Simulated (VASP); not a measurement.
# Mg3Co2C (P4/mmm) in VASP: notebook

Mg3Co2C is run at these levels: PBE; tasks: single point, relaxation of cell and atoms.

Program: VASP 6.6.1. These are calculated values, not measurements. Logs are shortened: lines on timing, memory, paths and dates and some standing lists are left out, and cuts for length are marked.

## 1. The cell of the first run

It takes space group P4/mmm (No. 123, tetragonal). Conventional cell: a = 3.601 Å, b = 3.601 Å, c = 9.849 Å, α = 90.00°, β = 90.00°, γ = 90.00°. Mg (site symmetry 4mm) has 4 Co at 2.62 Å and 6 Mg at 3.02 to 3.81 Å and 4 C at 3.18 Å within 3.9 Å. Within 4.0 Å of Mg (site symmetry 4/mmm) lie 6 Mg at 3.02 to 3.60 Å. Within 2.4 Å of Co (site symmetry mmm) lie 2 C at 1.80 Å. Within 2.4 Å of C (site symmetry 4/mmm) lie 4 Co at 1.80 Å.

The cell was generated, and may not be a known phase.

## 2. Single point, PBE

INCAR

```
  PREC = Accurate
  ENCUT = 520
  EDIFF = 1E-7
  ISMEAR = 0
  SIGMA = 0.1
  LREAL = False
  LASPH = True
  NELM = 100
  ALGO = Fast
  ISIF = 2
  LWAVE = False
  LCHARG = False
  GGA = PE
  NBANDS = 23
```

KPOINTS

```
regular mesh
0
Gamma
  8 8 4
```

POSCAR

```
Mg3Co2C
1.0
    3.6014980336      0.0000000000      0.0000000000
    0.0000000000      3.6014980336      0.0000000000
    0.0000000000      0.0000000000      9.8491763438
Mg Co C
3 2 1
Direct
    0.5000000000      0.5000000000      0.8063599529
    0.5000000000      0.5000000000      0.1936400471
    0.5000000000      0.5000000000      0.5000000000
    0.0000000000      0.5000000000      0.0000000000
    0.5000000000      0.0000000000      0.0000000000
    0.0000000000      0.0000000000      0.0000000000
```

Potentials or basis: VASP PAW PBE potentials, release 64 (Mg, Co, C).

Started as:

```bash
> cat potpaw_PBE.64/Mg/POTCAR potpaw_PBE.64/Co/POTCAR potpaw_PBE.64/C/POTCAR > POTCAR
> mpirun -np 1 vasp_std > vasp.out
```

OUTCAR:

```text
PREC = Accurate
   ENCUT = 520
   EDIFF = 1E-7
   ISMEAR = 0
   LREAL = False
   LASPH = True
   NELM = 100
   ISIF = 2
   GGA = PE

 ion  position               nearest neighbor table
   1  0.500  0.500  0.806-   4 2.62   5 2.62   5 2.62   4 2.62   3 3.02
   2  0.500  0.500  0.194-   4 2.62   5 2.62   5 2.62   4 2.62   3 3.02
   3  0.500  0.500  0.500-   1 3.02   2 3.02
   4  0.000  0.500  0.000-   6 1.80   6 1.80   5 2.55   5 2.55   5 2.55   5 2.55   1 2.62   2 2.62
                             1 2.62   2 2.62
   5  0.500  0.000  0.000-   6 1.80   6 1.80   4 2.55   4 2.55   4 2.55   4 2.55   1 2.62   2 2.62
                             1 2.62   2 2.62
   6  0.000  0.000  0.000-   4 1.80   5 1.80   4 1.80   5 1.80

  LATTYP: Found a simple tetragonal cell.
 ALAT       =     3.6014980336
 C/A-ratio  =     2.7347443347

  Lattice vectors:

 A1 = (   3.6014980336,   0.0000000000,   0.0000000000)
 A2 = (   0.0000000000,   3.6014980336,   0.0000000000)
 A3 = (   0.0000000000,   0.0000000000,   9.8491763438)

Analysis of symmetry for initial positions (statically):
=====================================================================
 Subroutine PRICEL returns:
 Original cell was already a primitive cell.

 Routine SETGRP: Setting up the symmetry group for a
 simple tetragonal supercell.

 Subroutine GETGRP returns: Found 16 space group operations
 (whereof 16 operations were pure point group operations)
 out of a pool of 16 trial point group operations.

The static configuration has the point symmetry D_4h.

Analysis of symmetry for dynamics (positions and initial velocities):
=====================================================================
 Subroutine PRICEL returns:
 Original cell was already a primitive cell.

 Routine SETGRP: Setting up the symmetry group for a
 simple tetragonal supercell.

 Subroutine GETGRP returns: Found 16 space group operations
 (whereof 16 operations were pure point group operations)
 out of a pool of 16 trial point group operations.

The dynamic configuration has the point symmetry D_4h.

 Subroutine INISYM returns: Found 16 space group operations
 (whereof 16 operations are pure point group operations),
 and found     1 'primitive' translations

----------------------------------------------------------------------------------------

                                     Primitive cell

  volume of cell :     127.7516

  direct lattice vectors                    reciprocal lattice vectors
     3.601498034  0.000000000  0.000000000     0.277662237  0.000000000  0.000000000
     0.000000000  3.601498034  0.000000000     0.000000000  0.277662237  0.000000000
     0.000000000  0.000000000  9.849176344     0.000000000  0.000000000  0.101531333

  length of vectors
     3.601498034  3.601498034  9.849176344     0.277662237  0.277662237  0.101531333

  position of ions in fractional coordinates (direct lattice)
     0.500000000  0.500000000  0.806359953
     0.500000000  0.500000000  0.193640047
     0.500000000  0.500000000  0.500000000
     0.000000000  0.500000000  0.000000000
     0.500000000  0.000000000  0.000000000
     0.000000000  0.000000000  0.000000000

  ion indices of the primitive-cell ions
   primitive index   ion index
                 1           1
                 2           2
                 3           3
                 4           4
                 5           5
                 6           6

----------------------------------------------------------------------------------------

 KPOINTS: regular mesh

Automatic generation of k-mesh.
 Grid dimensions read from file:
 generate k-points for:    8    8    4

 Generating k-lattice:

  Cartesian coordinates                     Fractional coordinates (reciprocal lattice)
     0.034707780  0.000000000  0.000000000     0.125000000  0.000000000  0.000000000
     0.000000000  0.034707780  0.000000000     0.000000000  0.125000000  0.000000000
     0.000000000  0.000000000  0.025382833     0.000000000  0.000000000  0.250000000

  Length of vectors
     0.034707780  0.034707780  0.025382833

  Shift w.r.t. Gamma in fractional coordinates (k-lattice)
     0.000000000  0.000000000  0.000000000

 Subroutine IBZKPT returns following result:
 ===========================================

 Found     45 irreducible k-points:

 Following reciprocal coordinates:
            Coordinates               Weight
  0.000000  0.000000  0.000000      1.000000
  0.125000  0.000000  0.000000      4.000000
  0.250000  0.000000  0.000000      4.000000
  0.375000  0.000000  0.000000      4.000000
  0.500000  0.000000  0.000000      2.000000
  0.125000  0.125000  0.000000      4.000000
[... 16 lines left out ...]
  0.375000  0.125000  0.250000     16.000000
  0.500000  0.125000  0.250000      8.000000
 [... further k-points ...]
   k-points           NKPTS =     45   k-points in BZ     NKDIM =     45   number of bands    NBANDS=     23
[... 33 lines left out ...]
   EFERMI_NEDOS =   21; number of points for ismear=-14 and -15
   IALGO  =     68    algorithm
   IMIX   =      4    mixing-type and parameters
     AMIX     =   0.40;   BMIX     =  1.00
     AMIX_MAG =   1.60;   BMIX_MAG =  1.00
  volume/ion in A,a.u.               =      21.29       143.69
  Fermi-wavevector in a.u.,A,eV,Ry     =   0.987049  1.865252 13.255692  0.974266
  Thomas-Fermi vector in A             =   2.118475
   LORBIT       =      0    0 simple, 1 ext, 2 COOP (PROOUT), +10 PAW based schemes
   GGA     = PE    functional components
   LHFCALC =     F    Hartree Fock is set to
   AEXX    =    0.0000 exact exchange contribution
   IVDW    =     0    specifies the selected vdW correction
   LEPSILON=     F    determine dielectric tensor
   LRPA    =     F    only Hartree local field effects (RPA)
 non-spin polarized calculation
 RMM-DIIS sequential band-by-band and
 Gauss-broadening in eV      SIGMA  =   0.10
  energy-cutoff  :      520.00
  volume of cell :      127.75
 maximum number of plane-waves:      3471
 NGX is ok and might be reduce to    28

 number of electron      28.0000012 magnetization

 Free energy of the ion-electron system (eV)
  ---------------------------------------------------
  ext. energy  EPLUGINS =         0.00000000
  ---------------------------------------------------
  free energy    TOTEN  =       -26.28823431 eV

  energy without entropy =      -26.27604246  energy(sigma->0) =      -26.28213838

 E-fermi :   2.5349     XC(G=0):  -8.5197

 val. band max:        2.5200570897   @ k =   0.5000   0.5000   0.5000
 cond. band min:       2.5515237554   @ k =   0.3750   0.1250   0.5000
 fundamental gap:      0.0314666657
 Fermi energy:         2.5348942490

 k-point     1 :       0.0000    0.0000    0.0000
  band No.  band energies     occupation
      1      -9.8660      2.00000
      2      -2.6400      2.00000
      3      -2.0601      2.00000
      4      -1.4439      2.00000
      5      -0.4807      2.00000
      6       0.4614      2.00000
[... 15 lines left out ...]
     22       8.8712      0.00000
     23       9.2283      0.00000

 k-point     2 :       0.1250    0.0000    0.0000
  band No.  band energies     occupation
      1      -9.7330      2.00000
      2      -2.5197      2.00000
      3      -1.9832      2.00000
      4      -1.2997      2.00000
      5      -0.6335      2.00000
      6      -0.3063      2.00000
[... 15 lines left out ...]
     22       9.0089      0.00000
     23       9.0654      0.00000

 k-point     3 :       0.2500    0.0000    0.0000
  band No.  band energies     occupation
      1      -9.3706      2.00000
      2      -2.3835      2.00000
      3      -1.8053      2.00000
      4      -1.5175      2.00000
      5      -0.9276      2.00000
      6      -0.7832      2.00000
[... 15 lines left out ...]
     22       8.8154      0.00000
     23       9.3865      0.00000
[... 495 lines left out ...]
 k-point    23 :       0.3750    0.1250    0.2500
  band No.  band energies     occupation
      1      -8.7837      2.00000
      2      -3.2186      2.00000
      3      -1.7258      2.00000
      4      -1.5216      2.00000
      5      -1.1774      2.00000
      6      -0.2119      2.00000
[... 15 lines left out ...]
     22       7.9309      0.00000
     23       8.3766      0.00000

 k-point    24 :       0.5000    0.1250    0.2500
  band No.  band energies     occupation
      1      -8.5531      2.00000
      2      -3.6814      2.00000
      3      -1.6943      2.00000
      4      -1.5868      2.00000
      5      -0.8625      2.00000
      6       0.0041      2.00000
[... 15 lines left out ...]
     22       7.9040      0.00000
     23       8.5744      0.00000

 [... further k-points ...]

------------------------ aborting loop because EDIFF is reached ----------------------------------------

  FORCE on cell =-STRESS in cart. coord.  units (eV):
  Direction    XX          YY          ZZ          XY          YZ          ZX
  --------------------------------------------------------------------------------------
  -------------------------------------------------------------------------------------
  Total        0.0096769      0.0096769     -0.1699618      0.0000000      0.0000000     -0.0000000
  in kB        0.1213610      0.1213610     -2.1315507      0.0000000      0.0000000     -0.0000000
  external PRESSURE =      -0.6296096 kB  Pullay stress =       0.0000000 kB

 VOLUME and BASIS-vectors are now :
 -----------------------------------------------------------------------------
  energy-cutoff  :      520.00
  volume of cell :      127.75
      direct lattice vectors                 reciprocal lattice vectors
     3.601498034  0.000000000  0.000000000     0.277662237  0.000000000  0.000000000
     0.000000000  3.601498034  0.000000000     0.000000000  0.277662237  0.000000000
     0.000000000  0.000000000  9.849176344     0.000000000  0.000000000  0.101531333

 POSITION                                       TOTAL-FORCE (eV/Angst)
 -----------------------------------------------------------------------------------
      1.80075      1.80075      7.94198        -0.000000      0.000000      0.025531
      1.80075      1.80075      1.90719         0.000000     -0.000000     -0.025531
      1.80075      1.80075      4.92459        -0.000000     -0.000000      0.000000
      0.00000      1.80075      0.00000        -0.000000     -0.000000      0.000000
      1.80075      0.00000      0.00000        -0.000000     -0.000000      0.000000
      0.00000      0.00000      0.00000        -0.000000     -0.000000      0.000000
 -----------------------------------------------------------------------------------
    total drift:                                0.000000      0.000000     -0.000000

  FREE ENERGIE OF THE ION-ELECTRON SYSTEM (eV)
  ---------------------------------------------------
  free  energy   TOTEN  =       -26.2882343057 eV

  energy  without entropy=      -26.2760424611  energy(sigma->0) =      -26.28213838
```

Run time: 4.5 min. Hardware: 1 thread of Oxide Virtual Turin-like, shared host; peak memory 0.29 GiB.

Results:

```yaml
Free_energy: -26.2882 eV
Pressure: -0.1 GPa
Largest_force: 0.026 eV/Å
Band_gap_on_the_k_mesh: zero (bands 14 and 15 overlap by 1.43 eV)
```

Forces on the atoms (eV/Å):
```
Mg   0.000  0.000  0.026
Mg   0.000  0.000 -0.026
Mg   0.000  0.000  0.000
Co   0.000  0.000  0.000
Co   0.000  0.000  0.000
C    0.000  0.000  0.000
```

Stress tensor (GPa, compression positive):
```
 0.01  0.00  0.00
 0.00  0.01  0.00
 0.00  0.00 -0.21
```

Levels at points of the mesh, in eV from the Fermi level:
```tsv
k point	band 11	band 12	band 13	band 14	band 15	band 16	band 17	band 18
(0.00, 0.00, 0.00)	-1.22	-0.99	-0.38	-0.38	-0.18	0.39	1.41	3.31
(0.50, 0.00, 0.00)	-1.00	-0.91	-0.63	-0.41	-0.28	0.40	1.85	2.52
(0.50, 0.50, 0.00)	-0.45	-0.01	0.47	1.14	1.14	1.36	1.36	1.67
(0.00, 0.00, 0.50)	-0.99	-0.94	-0.38	-0.38	-0.18	0.39	1.22	4.10
(0.50, 0.00, 0.50)	-1.34	-0.91	-0.73	-0.60	0.30	1.12	1.40	1.56
(0.50, 0.50, 0.50)	-0.45	-0.01	0.27	0.77	0.77	1.45	1.45	1.97
```

Caveat: the run has no spin polarisation. Spin polarisation is off, so any magnetic state and its effect on volume and gap are missing.

## 3. Relaxation of cell and atoms, PBE

This run uses another cell than the first one, of 21.16 Å³/atom.

INCAR

```
SYSTEM = Mg3Co2C
PREC = Accurate
ENCUT = 600
EDIFF = 1E-6
ISMEAR = 0
SIGMA = 0.1
LREAL = .False.
LASPH = .True.
NELM = 80
ALGO = Fast
ISIF = 3
LWAVE = .False.
LCHARG = .False.
GGA = PE
IBRION = 2
NSW = 100
EDIFFG = -0.01
```

KPOINTS

```
Automatic mesh
0
Gamma
  8 8 4
  0 0 0
```

POSCAR

```
Mg3Co2C
1.0
    3.5982145016      0.0000000000      0.0000000000
    0.0000000000      3.5982145016      0.0000000000
    0.0000000000      0.0000000000      9.8056641538
Mg Co C
3 2 1
Direct
    0.5000000000      0.5000000000      0.8043755891
    0.5000000000      0.5000000000      0.1956244109
    0.5000000000      0.5000000000      0.5000000000
    0.0000000000      0.5000000000      0.0000000000
    0.5000000000      0.0000000000      0.0000000000
    0.0000000000      0.0000000000      0.0000000000
```

Potentials or basis: VASP PAW PBE potentials, release 64 (Mg, Co, C).

Started as:

```bash
> cat potpaw_PBE.64/Mg/POTCAR potpaw_PBE.64/Co/POTCAR potpaw_PBE.64/C/POTCAR > POTCAR
> mpirun -np 1 vasp_std > vasp.out
```

Wall time 20 min (1 thread of Oxide Virtual Turin-like, shared host); peak memory 0.33 GiB.

The run converged. Its results:

```yaml
Free_energy: -26.2890 eV
Relaxed_volume: 21.23 Å³/atom
Relaxed_cell: a = 3.602 Å, b = 3.602 Å, c = 9.821 Å, α = 90.00°, β = 90.00°, γ = 90.00°
Space_group_after_relaxing_to_0.1_Å: P4/mmm (No. 123)
Energy_gained_by_relaxing: 0.4 meV/atom
Ionic_steps: 10
Pressure_after_relaxing: 0.0 GPa
Largest_force_after_relaxing: 0.009 eV/Å
Band_gap_on_the_k_mesh: zero (bands 14 and 15 overlap by 1.42 eV)
```

Forces on the atoms (eV/Å):
```
Mg   0.000  0.000 -0.009
Mg   0.000  0.000  0.009
Mg   0.000  0.000  0.000
Co   0.000  0.000  0.000
Co   0.000  0.000  0.000
C    0.000  0.000  0.000
```

Step by step:
```csv
step,energy change (eV),largest force (eV/Å),pressure (GPa),volume (Å³)
1,0.0000,0.1138,-0.11,126.96
2,-0.0008,0.0738,0.29,126.69
3,-0.0009,0.0605,0.27,126.61
4,-0.0017,0.0444,0.22,126.83
5,-0.0022,0.0025,-0.11,127.38
6,-0.0023,0.0140,-0.01,127.22
7,-0.0025,0.0045,0.02,127.29
8,-0.0026,0.0012,0.07,127.33
9,-0.0026,0.0127,0.05,127.41
10,-0.0026,0.0094,0.03,127.39
```

Final structure:
```xyz
6
Lattice="3.6016 0.0000 0.0000 0.0000 3.6016 0.0000 0.0000 0.0000 9.8205" Properties=species:S:1:pos:R:3 pbc="T T T"
Mg    1.8008    1.8008    7.9225
Mg    1.8008    1.8008    1.8980
Mg    1.8008    1.8008    4.9103
Co    0.0000    1.8008    0.0000
Co    1.8008    0.0000    0.0000
C     0.0000    0.0000    0.0000
```

Levels at points of the mesh, in eV from the Fermi level:
| k point | band 12 | band 13 | band 14 | band 15 | band 16 | band 17 |
| --- | --- | --- | --- | --- | --- | --- |
| (0.00, 0.00, 0.00) | -1.00 | -0.39 | -0.39 | -0.19 | 0.38 | 1.44 |
| (0.50, 0.00, 0.00) | -0.92 | -0.64 | -0.41 | -0.28 | 0.40 | 1.84 |
| (0.50, 0.50, 0.00) | -0.02 | 0.46 | 1.14 | 1.14 | 1.36 | 1.36 |
| (0.00, 0.00, 0.50) | -0.93 | -0.39 | -0.39 | -0.19 | 0.38 | 1.25 |
| (0.50, 0.00, 0.50) | -0.92 | -0.73 | -0.61 | 0.31 | 1.12 | 1.41 |
| (0.50, 0.50, 0.50) | -0.02 | 0.27 | 0.77 | 0.77 | 1.44 | 1.44 |

Caveat: the run has no spin polarisation. Spin polarisation is off, so any magnetic state and its effect on volume and gap are missing.

## 4. Relaxation of cell and atoms, PBE, collinear spin, ferromagnetic start

This run uses another cell than the first one, of 16.07 Å³/atom.

INCAR

```
  PREC = Accurate
  ENCUT = 600
  EDIFF = 1E-7
  ISMEAR = 0
  SIGMA = 0.2
  LREAL = False
  LASPH = True
  NELM = 150
  ALGO = Normal
  ISIF = 3
  LWAVE = False
  LCHARG = False
  ISPIN = 2
  MAGMOM = 0 0 0 3 3 0
  LORBIT = 11
  LMAXMIX = 4
  GGA = PE
  IBRION = 2
  NSW = 36
  EDIFFG = -0.08
```

KPOINTS

```
regular mesh
0
Gamma
  4 4 3
```

POSCAR

```
Mg3Co2C
1.0
    3.9725256300      0.0000000000      0.0000000000
    0.0000000000      3.9725256300      0.0000000000
    0.0000000000      0.0000000000      6.1110276100
Mg Co C
3 2 1
Direct
    0.5000000000      0.5000000000      0.8475167400
    0.5000000000      0.5000000000      0.1524832600
    0.5000000000      0.5000000000      0.5000000000
    0.0000000000      0.5000000000      0.0000000000
    0.5000000000      0.0000000000      0.0000000000
    0.0000000000      0.0000000000      0.0000000000
```

Started as:

```bash
> cat potpaw_PBE.64/Mg/POTCAR potpaw_PBE.64/Co/POTCAR potpaw_PBE.64/C/POTCAR > POTCAR
> mpirun -np 1 vasp_std > vasp.out
```

Wall time 24 min (1 thread of Oxide Virtual Turin-like, shared host); peak memory 0.26 GiB.

The run converged. Its results:

* Free energy: -26.1836 eV
* Relaxed volume: 20.70 Å³/atom
* Relaxed cell: a = 3.597 Å, b = 3.597 Å, c = 9.601 Å, α = 90.00°, β = 90.00°, γ = 90.00°
* Space group after relaxing (to 0.1 Å): P4/mmm (No. 123)
* Energy gained by relaxing: 1759.8 meV/atom
* Ionic steps: 10
* Pressure after relaxing: 0.3 GPa
* Largest force after relaxing: 0.022 eV/Å
* Band gap on the k mesh: zero (filled and empty bands overlap)
* Net moment: 0.00 μB per cell
* Valence electrons inside the program's atomic spheres: Mg 0.36, 0.33 (each value once); Co 8.70; C 2.42

Forces in eV/Å, atoms in the order of the input:
```
Mg   0.000  0.000 -0.022
Mg   0.000  0.000  0.022
Mg   0.000  0.000  0.000
Co   0.000  0.000  0.000
Co   0.000  0.000  0.000
C    0.000  0.000  0.000
```

Step by step:
| step | energy change (eV) | largest force (eV/Å) | pressure (GPa) | volume (Å³) |
| --- | --- | --- | --- | --- |
| 1 | 0.0000 | 7.4600 | 29.93 | 96.44 |
| 2 | -6.8173 | 2.9524 | -7.43 | 141.48 |
| 3 | -6.8034 | 2.9752 | -7.74 | 142.69 |
| 4 | -10.3822 | 0.7270 | -4.33 | 131.58 |
| 5 | -10.4154 | 0.6726 | -3.53 | 130.56 |
| 6 | -10.5280 | 0.3443 | 1.08 | 121.86 |
| 7 | -10.5297 | 0.3870 | 0.51 | 122.77 |
| 8 | -10.5448 | 0.2694 | 0.28 | 123.29 |
| 9 | -10.5547 | 0.0640 | -0.05 | 124.18 |
| 10 | -10.5587 | 0.0223 | 0.30 | 124.23 |

Final structure:
```
CELL_PARAMETERS angstrom
3.59705 0.00000 0.00000
0.00000 3.59705 0.00000
0.00000 0.00000 9.60117
ATOMIC_POSITIONS crystal
Mg 0.50000 0.50000 0.80379
Mg 0.50000 0.50000 0.19621
Mg 0.50000 0.50000 0.50000
Co 0.00000 0.50000 0.00000
Co 0.50000 0.00000 0.00000
C 0.00000 0.00000 0.00000
```

Levels at points of the mesh, in eV from the Fermi level:
Spin up:
| k point | band 12 | band 13 | band 14 | band 15 | band 16 | band 17 |
| --- | --- | --- | --- | --- | --- | --- |
| (0.00, 0.00, 0.00) | -1.12 | -0.51 | -0.51 | -0.31 | 0.26 | 1.65 |
| (0.50, 0.00, 0.00) | -1.05 | -0.76 | -0.38 | -0.34 | 0.34 | 1.71 |
| (0.50, 0.50, 0.00) | -0.15 | 0.42 | 1.09 | 1.09 | 1.30 | 1.30 |
Spin down:
```
           k point  band 11  band 12  band 13  band 14  band 15  band 16  band 17  band 18
(0.00, 0.00, 0.00)    -1.19    -1.12    -0.51    -0.51    -0.31     0.26     1.65     3.48
(0.50, 0.00, 0.00)    -1.07    -1.05    -0.76    -0.38    -0.34     0.34     1.71     2.54
(0.50, 0.50, 0.00)    -0.58    -0.15     0.42     1.09     1.09     1.30     1.30     1.63
```

Caveat: the k points lie up to 0.44 Å⁻¹ apart in the final cell, too coarse for converged energies and pressures of a metal; the volume moved by over 15 % at a fixed basis, so the end points are rough; the moments typed at the start vanished in this run.

The gap in the log of VASP goes by the Fermi energy; the results here count the filled bands.